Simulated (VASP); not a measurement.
# Si: single point with r2SCAN

The system is Si.

```
CELL_PARAMETERS angstrom
3.83213 0.00000 0.00000
-1.91606 3.31872 0.00000
0.00000 0.00000 6.34122
ATOMIC_POSITIONS crystal
Si 0.33333 0.66667 0.00056
Si 0.66667 0.33333 0.50056
Si 0.33333 0.66667 0.37444
Si 0.66667 0.33333 0.87444
```

This isn't the form of Si at room conditions, which is diamond.

```json
{
  "Program": "VASP 6.6.1",
  "Task": "single point",
  "Functional": "r2SCAN",
  "Potentials or basis": "VASP PAW PBE potentials, release 64 (Si)",
  "Cutoff": "520 eV",
  "k mesh": "6 × 6 × 2",
  "Occupations": "gaussian, width 0.01 eV",
  "Spin": "no spin polarisation",
  "Dipole correction": "no",
  "Further INCAR settings": "ALGO = Normal; EDIFF = 1e-06; NBANDS = 16"
}
```

```json
{
  "Pressure": "-0.1 GPa",
  "Largest force": "0.039 eV/Å",
  "Band gap on the k mesh": "0.62 eV (least direct gap 1.38 eV)"
}
```

Forces on the atoms (eV/Å):
```
Si   0.000  0.000 -0.039
Si   0.000  0.000 -0.039
Si   0.000  0.000  0.039
Si   0.000  0.000  0.039
```

Stress tensor (GPa, compression positive):
```
-0.06  0.00  0.00
 0.00 -0.06  0.00
 0.00  0.00 -0.30
```

Levels at points of the mesh, in eV from the valence-band top:
| k point | band 4 | band 5 | band 6 | band 7 | band 8 | band 9 | band 10 | band 11 | band 12 | band 13 |
| --- | --- | --- | --- | --- | --- | --- | --- | --- | --- | --- |
| (0.00, 0.00, 0.00) | -1.60 | -1.60 | -0.38 | 0.00 | 0.00 | 1.38 | 2.17 | 2.17 | 2.55 | 4.08 |
| (0.50, 0.00, 0.00) | -6.23 | -4.87 | -3.22 | -3.10 | -1.53 | 0.62 | 2.65 | 3.23 | 3.34 | 4.77 |
| (0.00, 0.00, 0.50) | -4.40 | -0.98 | -0.98 | -0.98 | -0.98 | 2.15 | 2.15 | 3.20 | 3.20 | 3.20 |
| (0.50, 0.00, 0.50) | -7.56 | -2.58 | -2.58 | -2.55 | -2.55 | 1.15 | 1.15 | 1.90 | 1.90 | 6.00 |

Run time: 76 s on 1 thread of Intel(R) Xeon(R) Platinum 8259CL CPU @ 2.50GHz (Skylake/Cascade Lake), on a shared host, peak memory 0.2 GiB.

Caveat: the k points lie up to 0.50 Å⁻¹ apart; the PAW data sets were made with another functional, which shifts forces and pressure a little. A k mesh can miss the band edges.
